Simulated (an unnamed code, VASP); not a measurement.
ZrC: VASP beside the unnamed code

INCAR

```
PREC = Accurate
ENCUT = 520
EDIFF = 1E-6
ISMEAR = 0
SIGMA = 0.1
LREAL = False
LASPH = True
NELM = 80
ALGO = Normal
ISIF = 2
LWAVE = False
LCHARG = False
GGA = PE
NBANDS = 15
```

Contents of KPOINTS:

```
regular mesh
0
Gamma
  6 6 6
```

POSCAR

```
ZrC
1.0
    1.8170000000      1.0490454400      2.9895352100
   -1.8170000000      1.0490454400      2.9895352100
    0.0000000000     -2.0980908800      2.9895352100
Zr C
1 1
Direct
    0.0000000000      0.0000000000      0.0000000000
    0.7512433800      0.7512433800      0.7512433800
```

Input for the unnamed code:

```yaml
crystal:
  lattice:
    - [1.817, 1.04904544, 2.98953521]
    - [-1.817, 1.04904544, 2.98953521]
    - [0.0, -2.09809088, 2.98953521]
  atoms:
    - { symbol: Zr, position: [0.0, 0.0, 0.0] }
    - { symbol: C, position: [0.75124338, 0.75124338, 0.75124338] }
basis:
  ecutwfc: 420
kpoints:
  mp_grid: { grid: [6, 6, 6] }
hamiltonian:
  xc: pbe
scf:
  occupations: { method: gaussian, width: 0.1 }
  lower_state_search: "off"
output:
  forces: true
  stress: true
  eigenvalues: true
```

Alike in both runs: task single point; functional PBE; k mesh 6 × 6 × 6; occupations gaussian, width 0.1 eV; no spin polarisation.

|  | VASP | unnamed code |
| --- | --- | --- |
| version | VASP 6.6.1 | unnamed code |
| potentials or method | VASP PAW PBE potentials, release 64 (Zr_sv, C) | scalar-relativistic, plane waves, PAW |
| plane-wave cutoff (eV) | 520 | 420 |
| valence electrons in the cell | 16 | 16 |

```csv
,VASP,unnamed code,unnamed code less VASP
gap on the k mesh at the Fermi level (eV),0.53,0.53,0.000
least direct gap on the mesh (eV),0.55,0.55,0.000
pressure (GPa),-5.1,-5.2,-0.12
"traceless stress, the component that is largest in VASP (GPa)",-0.40,-0.40,-0.003
rms of the force components (eV/Å),0.030,0.030,0.0000
```

Atom by atom the forces differ by 0.000 eV/Å (rms over components).

How long it took:

|  | VASP | unnamed code |
| --- | --- | --- |
| wall time | not given | 2.5 s |
| run on | 1 core | 1 thread |
| processor | AMD EPYC 9R45 (Zen 5) | AMD EPYC 7R43 (Zen 3) |
| launch command | `mpirun -np 1 vasp_std > vasp.out` | `dft run input.yaml --threads 1 --pin off --max-ram 2048MiB --backend cpu --events-out ev --progress --plain --runs-dir out` |

Each run was timed once on a shared host, so it is rough. A run may also have computed things that aren't shown. The unnamed code was a development build.
